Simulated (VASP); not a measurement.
Wanted: the native input for a VASP 6.6.1 run.

| Property | Result |
| --- | --- |
| Task | relaxation of cell and atoms |
| Functional | PBEsol |
| Potentials or basis | VASP PAW PBE potentials, release 64 (Hf_pv, O) |
| Cutoff | 600 eV |
| k mesh | 6 × 6 × 4 |
| Occupations | fermi-dirac, width 0.02 eV |
| Spin | no spin polarisation |
| Dipole correction | no |
| Further INCAR settings | ALGO = Normal; EDIFF = 1e-06; IBRION = 2; EDIFFG = -0.005; NSW = 80; ISIF = 3 |

The structure of HfO2 lies in POSCAR:

```
HfO2
1.0
    3.6043197989      0.0000000000      0.0000000000
    0.0000000000      3.6043197989      0.0000000000
    0.0000000000      0.0000000000      5.2636256604
Hf O
2 4
Direct
    0.5000000000      0.5000000000      0.5000000000
    0.0000000000      0.0000000000      0.0000000000
    0.0000000000      0.5000000000      0.6932842076
    0.5000000000      0.0000000000      0.8067157924
    0.5000000000      0.0000000000      0.3067157924
    0.0000000000      0.5000000000      0.1932842076
```

One way to write it, as run:

INCAR

```
ALGO     = Normal         # electronic algorithm
EDIFF    = 1E-6           # SCF threshold, eV
EDIFFG   = -0.005         # ionic threshold
ENCUT    = 600            # plane-wave cutoff, eV
GGA      = PS             # functional
IBRION   = 2              # ionic algorithm
ISIF     = 3              # what is computed and relaxed
ISMEAR   = -1             # smearing method
LASPH    = T              # aspherical terms in the spheres
LCHARG   = F              # write CHGCAR
LREAL    = F              # projectors in reciprocal space
LWAVE    = F              # write WAVECAR
NELM     = 60             # most SCF steps
NSW      = 80             # ionic steps
PREC     = Accurate       # precision mode
SIGMA    = 0.02           # smearing width, eV
```

KPOINTS

```
k-points
0
Gamma
  6 6 4
```

Potentials or basis: VASP PAW PBE potentials, release 64 (Hf_pv, O).

Command:

```console
$ cat potpaw_PBE.64/Hf_pv/POTCAR potpaw_PBE.64/O/POTCAR > POTCAR
$ mpirun -np 1 vasp_std > vasp.out
```

It gave:

| Quantity | Value |
| --- | --- |
| Relaxed volume | 10.78 Å³/atom |
| Relaxed cell | a = 3.551 Å, b = 3.551 Å, c = 5.130 Å, α = 90.00°, β = 90.00°, γ = 90.00° |
| Space group after relaxing (to 0.1 Å) | P4_2/nmc (No. 137) |
| Energy gained by relaxing | 20.3 meV/atom |
| Ionic steps | 11 |
| Pressure after relaxing | 0.0 GPa |
| Band gap on the k mesh | 4.59 eV (least direct gap 4.68 eV) |

Caveat: the PAW data sets were made with another functional, which shifts forces and pressure a little; spin-orbit coupling is left out, which moves the levels of the heavy elements.

Run time: 7.5 min on 1 thread of AMD EPYC 7R43 64-Core Processor (Zen 3) (shared host), peak memory 0.2 GiB.
